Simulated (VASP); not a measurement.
# Si3Sn (Fm-3m) in VASP: a series of runs

The runs below take Si3Sn through relaxation of cell and atoms, single point, with r2SCAN.

Program: VASP 6.6.1. These are calculated values, not measurements. Logs are shortened: lines on timing, memory, paths and dates and some standing lists are left out, and cuts for length are marked.

## Step 1: The cell of the first run

It takes space group Fm-3m (No. 225, cubic). The conventional cell has a = 6.852 Å, b = 6.852 Å, c = 6.852 Å, α = 90.00°, β = 90.00°, γ = 90.00°. Si (site symmetry m-3m) has 8 Si at 2.97 Å and 6 Sn at 3.43 Å within 3.9 Å. Within 3.9 Å of Si (site symmetry -43m) lie 10 Si at 2.97 to 3.43 Å and 4 Sn at 2.97 Å. Within 3.9 Å of Sn (site symmetry m-3m) lie 14 Si at 2.97 to 3.43 Å.

## Step 2: Relaxation of cell and atoms, r2SCAN

File POSCAR:

```
Si3Sn
1.0
    0.0000000000      3.4258729604      3.4258729604
    3.4258729604      0.0000000000      3.4258729604
    3.4258729604      3.4258729604      0.0000000000
Si Sn
3 1
Direct
    0.5000000000      0.5000000000      0.5000000000
    0.2500000000      0.2500000000      0.2500000000
    0.7500000000      0.7500000000      0.7500000000
    0.0000000000      0.0000000000      0.0000000000
```

File INCAR.step1:

```
  ALGO = Normal
  EDIFF = 1E-5
  EDIFFG = -0.005
  ENCUT = 550
  GGA = PE
  GGA_COMPAT = False
  IBRION = 2
  ISIF = 3
  ISMEAR = 0
  LASPH = True
  LCHARG = False
  LREAL = False
  LWAVE = True
  NELM = 120
  NELMIN = 4
  NSW = 100
  PREC = Accurate
  SIGMA = 0.1
```

File INCAR.step2:

```
  ALGO = Normal
  EDIFF = 1E-7
  EDIFFG = -0.04
  ENCUT = 550
  GGA_COMPAT = False
  IBRION = 2
  ISIF = 3
  ISMEAR = 0
  ISTART = 1
  LASPH = True
  LCHARG = False
  LMIXTAU = True
  LREAL = False
  LWAVE = False
  METAGGA = R2SCAN
  NELM = 120
  NELMIN = 4
  NSW = 90
  PREC = Accurate
  SIGMA = 0.1
```

File KPOINTS:

```
k-points
0
Gamma
  4 4 4
```

Potentials or basis: VASP PAW PBE potentials, release 64 (Si, Sn_d).

Command:

```sh
> cat potpaw_PBE.64/Si/POTCAR potpaw_PBE.64/Sn_d/POTCAR > POTCAR
> cp INCAR.step1 INCAR
> mpirun -np 1 vasp_std > vasp.out
> cp INCAR.step2 INCAR
> mpirun -np 1 vasp_std > vasp.out
```

OUTCAR:

```text
EDIFF = 1E-7
   EDIFFG = -0.04
   ENCUT = 550
   IBRION = 2
   ISIF = 3
   ISMEAR = 0
   ISTART = 1
   LASPH = True
   LREAL = False
   METAGGA = R2SCAN
   NELM = 120
   NELMIN = 4
   NSW = 90
   PREC = Accurate

 ion  position               nearest neighbor table
   1  0.500  0.500  0.500-   2 2.97   2 2.97   2 2.97   2 2.97   3 2.97   3 2.97   3 2.97   3 2.97
                             4 3.43   4 3.43   4 3.43   4 3.43   4 3.43   4 3.43
   2  0.250  0.250  0.250-   4 2.97   4 2.97   4 2.97   1 2.97   4 2.97   1 2.97   1 2.97   1 2.97

   3  0.750  0.750  0.750-   1 2.97   1 2.97   1 2.97   1 2.97   4 2.97   4 2.97   4 2.97   4 2.97

   4  0.000  0.000  0.000-   3 2.97   3 2.97   3 2.97   2 2.97   3 2.97   2 2.97   2 2.97   2 2.97
                             1 3.43   1 3.43   1 3.43   1 3.43   1 3.43   1 3.43

  LATTYP: Found a face centered cubic cell.
 ALAT       =     6.8517459208

  Lattice vectors:

 A1 = (   0.0000000000,   3.4258729604,   3.4258729604)
 A2 = (   3.4258729604,   0.0000000000,   3.4258729604)
 A3 = (   3.4258729604,   3.4258729604,   0.0000000000)

Analysis of symmetry for initial positions (statically):
=====================================================================
 Subroutine PRICEL returns:
 Original cell was already a primitive cell.

 Routine SETGRP: Setting up the symmetry group for a
 face centered cubic supercell.

 Subroutine GETGRP returns: Found 48 space group operations
 (whereof 48 operations were pure point group operations)
 out of a pool of 48 trial point group operations.

The static configuration has the point symmetry O_h .

Analysis of symmetry for dynamics (positions and initial velocities):
=====================================================================
 Subroutine PRICEL returns:
 Original cell was already a primitive cell.

 Routine SETGRP: Setting up the symmetry group for a
 face centered cubic supercell.

 Subroutine GETGRP returns: Found 48 space group operations
 (whereof 48 operations were pure point group operations)
 out of a pool of 48 trial point group operations.

The dynamic configuration has the point symmetry O_h .

 Subroutine INISYM returns: Found 48 space group operations
 (whereof 48 operations are pure point group operations),
 and found     1 'primitive' translations

----------------------------------------------------------------------------------------

                                     Primitive cell

  volume of cell :      80.4162

[... 65 lines left out ...]
 SYSTEM =  unknown system
   PREC   = accura    normal or accurate (medium, high low for compatibility)
   ISTART =      1    job   : 0-new  1-cont  2-samecut
   ICHARG =      0    charge: 1-file 2-atom 10-const
   ISPIN  =      1    spin polarized calculation?
   LNONCOLLINEAR =      F non collinear calculations
   LSORBIT =      F    spin-orbit coupling
   LASPH  =      T    aspherical Exc in radial PAW
   ENCUT  =  550.0 eV  40.42 Ry    6.36 a.u.   9.26  9.26  9.26*2*pi/ulx,y,z
   NELM   =    120;   NELMIN=  4; NELMDL=  0     # of ELM steps
   EDIFF  = 0.1E-06   stopping-criterion for ELM
   LREAL  =      F    real-space projection
   EDIFFG = -.4E-01   stopping-criterion for IOM
   NSW    =     90    number of steps for IOM
   IBRION =      2    ionic relax: 0-MD 1-quasi-New 2-CG
   NFREE  =      1    steps in history (QN), initial steepest desc. (CG)
   ISIF   =      3    stress and relaxation
   ISYM   =      2    0-nonsym 1-usesym 2-fastsym
   POTIM  = 0.5000    time-step for ionic-motion
   TEBEG  =    0.0;   TEEND  =   0.0 temperature during run
   PSTRESS=    0.0 pullay stress
   NELECT =      26.0000    total number of electrons
   NUPDOWN=      -1.0000    fix difference up-down
   EMIN   =  10.00;   EMAX   =-10.00  energy-range for DOS
   EFERMI =   0.00;   METHOD = LEGACY
   ISMEAR =     0;   SIGMA  =   0.10  broadening in eV -4-tet -1-fermi 0-gaus
   EFERMI_NEDOS =   21; number of points for ismear=-14 and -15
   IALGO  =     38    algorithm
   IMIX   =      4    mixing-type and parameters
     AMIX     =   0.40;   BMIX     =  1.00
     AMIX_MAG =   1.60;   BMIX_MAG =  1.00
  volume/ion in A,a.u.               =      20.10       135.67
  Fermi-wavevector in a.u.,A,eV,Ry     =   1.123616  2.123327 17.177540  1.262514
  Thomas-Fermi vector in A             =   2.260283
   LORBIT       =      0    0 simple, 1 ext, 2 COOP (PROOUT), +10 PAW based schemes
   METAGGA = R2SCAN    functional components
   LHFCALC =     F    Hartree Fock is set to
   AEXX    =    0.0000 exact exchange contribution
   IVDW    =     0    specifies the selected vdW correction
   LEPSILON=     F    determine dielectric tensor
   LRPA    =     F    only Hartree local field effects (RPA)
 conjugate gradient relaxation of ions
 non-spin polarized calculation
 Gauss-broadening in eV      SIGMA  =   0.10
  energy-cutoff  :      550.00
  volume of cell :       80.42
 maximum number of plane-waves:      2397
 NGX is ok and might be reduce to    40
   NGX = 19   NGY = 19   NGZ = 19

--------------------------------------- Ionic step        1  -------------------------------------------

 number of electron      26.0000002 magnetization

 Free energy of the ion-electron system (eV)
  ---------------------------------------------------
  ext. energy  EPLUGINS =         0.00000000
  ---------------------------------------------------
  free energy    TOTEN  =       -47.66806880 eV

  energy without entropy =      -47.65120790  energy(sigma->0) =      -47.65963835

------------------------ aborting loop because EDIFF is reached ----------------------------------------

  FORCE on cell =-STRESS in cart. coord.  units (eV):
  Direction    XX          YY          ZZ          XY          YZ          ZX
  --------------------------------------------------------------------------------------
  -------------------------------------------------------------------------------------
  Total       -3.3495149     -3.3495149     -3.3495149      0.0000000      0.0000000     -0.0000000
  in kB      -66.7342420    -66.7342420    -66.7342420      0.0000000      0.0000000     -0.0000000
  external PRESSURE =     -66.7342420 kB  Pullay stress =       0.0000000 kB
[... 63 lines left out ...]
--------------------------------------- Ionic step        3  -------------------------------------------

 number of electron      25.9999999 magnetization

 Free energy of the ion-electron system (eV)
  ---------------------------------------------------
  ext. energy  EPLUGINS =         0.00000000
  ---------------------------------------------------
  free energy    TOTEN  =       -47.85255385 eV

  energy without entropy =      -47.83730876  energy(sigma->0) =      -47.84493130

 E-fermi :   8.8248     XC(G=0): -11.6828

 val. band max:        8.7674038452   @ k =   0.5000   0.2500   0.0000
 cond. band min:       9.0335662112   @ k =   0.0000   0.0000   0.0000
 fundamental gap:      0.2661623660
 Fermi energy:         8.8248022740

 k-point     1 :       0.0000    0.0000    0.0000
  band No.  band energies     occupation
      1     -13.1820      2.00000
      2     -13.1820      2.00000
      3     -13.1820      2.00000
      4     -13.1365      2.00000
      5     -13.1365      2.00000
      6      -4.6939      2.00000
[... 180 lines left out ...]
  FREE ENERGIE OF THE ION-ELECTRON SYSTEM (eV)
  ---------------------------------------------------
  free  energy   TOTEN  =       -47.8525538471 eV

  energy  without entropy=      -47.8373087577  energy(sigma->0) =      -47.84493130

 reached required accuracy - stopping structural energy minimisation
```

OSZICAR.step1:

```text
N       E                     dE             d eps       ncg     rms          rms(c)
DAV:   1     0.145471415858E+03    0.14547E+03   -0.12532E+04   272   0.174E+03
DAV:   2    -0.621783808906E+01   -0.15169E+03   -0.14955E+03   296   0.373E+02
DAV:   3    -0.174079028344E+02   -0.11190E+02   -0.10611E+02   354   0.871E+01
DAV:   4    -0.177143053249E+02   -0.30640E+00   -0.30438E+00   364   0.145E+01
[... 97 lines left out ...]
       N       E                     dE             d eps       ncg     rms          rms(c)
DAV:   1    -0.177937564371E+02   -0.31733E-04   -0.59156E-04   332   0.389E-01    0.273E-02
DAV:   2    -0.177937359844E+02    0.20453E-04   -0.34885E-05   206   0.108E-01    0.125E-02
DAV:   3    -0.177937315271E+02    0.44573E-05   -0.14763E-05   148   0.639E-02    0.191E-03
DAV:   4    -0.177937321456E+02   -0.61847E-06   -0.25662E-06   139   0.187E-02
  16 F= -.17793732E+02 E0= -.17785285E+02  d E =-.204755E-04
```

Run time: 3.6 min. Hardware: 1 thread of AMD EPYC 9R45 (Zen 5), shared host; peak memory 0.24 GiB.

Results:

```
Free energy                            : -47.8526 eV
Relaxed volume                         : 18.01 Å³/atom
Relaxed cell                           : a = 4.671 Å, b = 4.671 Å, c = 4.671 Å, α = 60.00°, β = 60.00°, γ = 60.00°
Space group after relaxing (to 0.05 Å) : Fm-3m (No. 225)
Energy gained by relaxing              : 46.1 meV/atom
Ionic steps                            : 3
Pressure after relaxing                : -0.2 GPa
Band gap on the k mesh                 : zero (band 13 reaches 11.66 eV, above the bottom of band 14 at 6.67 eV)
```

The path:
| step | energy change (eV) | largest force (eV/Å) | pressure (GPa) | volume (Å³) |
| --- | --- | --- | --- | --- |
| 1 | 0.0000 | 0.0000 | -6.67 | 80.42 |
| 2 | -0.1819 | 0.0000 | 1.01 | 71.06 |
| 3 | -0.1845 | 0.0000 | -0.16 | 72.05 |

Final structure:
```xyz
4
Lattice="0.0000 3.3028 3.3028 3.3028 0.0000 3.3028 3.3028 3.3028 0.0000" Properties=species:S:1:pos:R:3 pbc="T T T"
Si    3.3028    3.3028    3.3028
Si    1.6514    1.6514    1.6514
Si    4.9541    4.9541    4.9541
Sn    0.0000    0.0000    0.0000
```

Caveat: the k points lie up to 0.41 Å⁻¹ apart in the final cell; the PAW data sets were made with another functional, which shifts forces and pressure a little; spin-orbit coupling is left out, which moves the levels of the heavy elements.

## Step 3: Single point, r2SCAN

This run uses another cell than the first one, of 17.96 Å³/atom, 0.893 times its volume.

File POSCAR:

```
Si3Sn
1.0
    0.0000000000      3.2995238660      3.2995238660
    3.2995238660      0.0000000000      3.2995238660
    3.2995238660      3.2995238660      0.0000000000
Si Sn
3 1
Direct
    0.5000000000      0.5000000000      0.5000000000
    0.2500000000      0.2500000000      0.2500000000
    0.7500000000      0.7500000000      0.7500000000
    0.0000000000      0.0000000000      0.0000000000
```

File INCAR.step1:

```
PREC     = Accurate       # precision mode
ENCUT    = 550            # plane-wave cutoff, eV
ISMEAR   = 0              # smearing method
SIGMA    = 0.1            # smearing width, eV
LREAL    = F              # projectors in reciprocal space
LASPH    = T              # aspherical terms in the spheres
NELM     = 120            # most SCF steps
NBANDS   = 21             # bands
GGA      = PE             # functional
ALGO     = Normal         # electronic algorithm
EDIFF    = 1E-5           # SCF threshold, eV
LWAVE    = T              # write WAVECAR
LCHARG   = F              # write CHGCAR
GGA_COMPAT= F
```

File INCAR.step2:

```
PREC     = Accurate       # precision mode
ENCUT    = 550            # plane-wave cutoff, eV
EDIFF    = 1E-6           # SCF threshold, eV
ISMEAR   = 0              # smearing method
SIGMA    = 0.1            # smearing width, eV
LREAL    = F              # projectors in reciprocal space
LASPH    = T              # aspherical terms in the spheres
NELM     = 120            # most SCF steps
ALGO     = Normal         # electronic algorithm
ISIF     = 2              # what is computed and relaxed
LWAVE    = F              # write WAVECAR
LCHARG   = F              # write CHGCAR
METAGGA  = R2SCAN         # meta-GGA
LMIXTAU  = T            
NBANDS   = 21             # bands
ISTART   = 1            
GGA_COMPAT= F
```

File KPOINTS:

```
regular mesh
0
Gamma
  12 12 12
```

Potentials or basis: VASP PAW PBE potentials, release 64 (Si, Sn_d).

Command:

```sh
> cat potpaw_PBE.64/Si/POTCAR potpaw_PBE.64/Sn_d/POTCAR > POTCAR
> cp INCAR.step1 INCAR
> mpirun -np 1 vasp_std > vasp.out
> cp INCAR.step2 INCAR
> mpirun -np 1 vasp_std > vasp.out
```

Wall time 5.2 min (1 thread of AMD EPYC 9R45 (Zen 5), shared host); peak memory 0.25 GiB.

Results (log left out):

```yaml
Free_energy: -47.7857 eV
Pressure: 0.1 GPa
Band_gap_on_the_k_mesh: zero (band 13 reaches 11.71 eV, above the bottom of band 14 at 6.71 eV)
```

Levels at points of the mesh, in eV from the Fermi level:
| k point | band 10 | band 11 | band 12 | band 13 | band 14 | band 15 | band 16 | band 17 |
| --- | --- | --- | --- | --- | --- | --- | --- | --- |
| (0.00, 0.00, 0.00) | -2.34 | -2.34 | -2.29 | -2.29 | -2.29 | -0.49 | -0.49 | -0.49 |
| (0.50, 0.00, 0.00) | -3.34 | -3.34 | -3.26 | -3.26 | 2.09 | 2.18 | 3.69 | 3.69 |
| (0.50, 0.50, 0.00) | -5.98 | -5.98 | 2.71 | 2.71 | 3.12 | 3.12 | 3.73 | 4.26 |

Caveat: the PAW data sets were made with another functional, which shifts forces and pressure a little; spin-orbit coupling is left out, which moves the levels of the heavy elements.
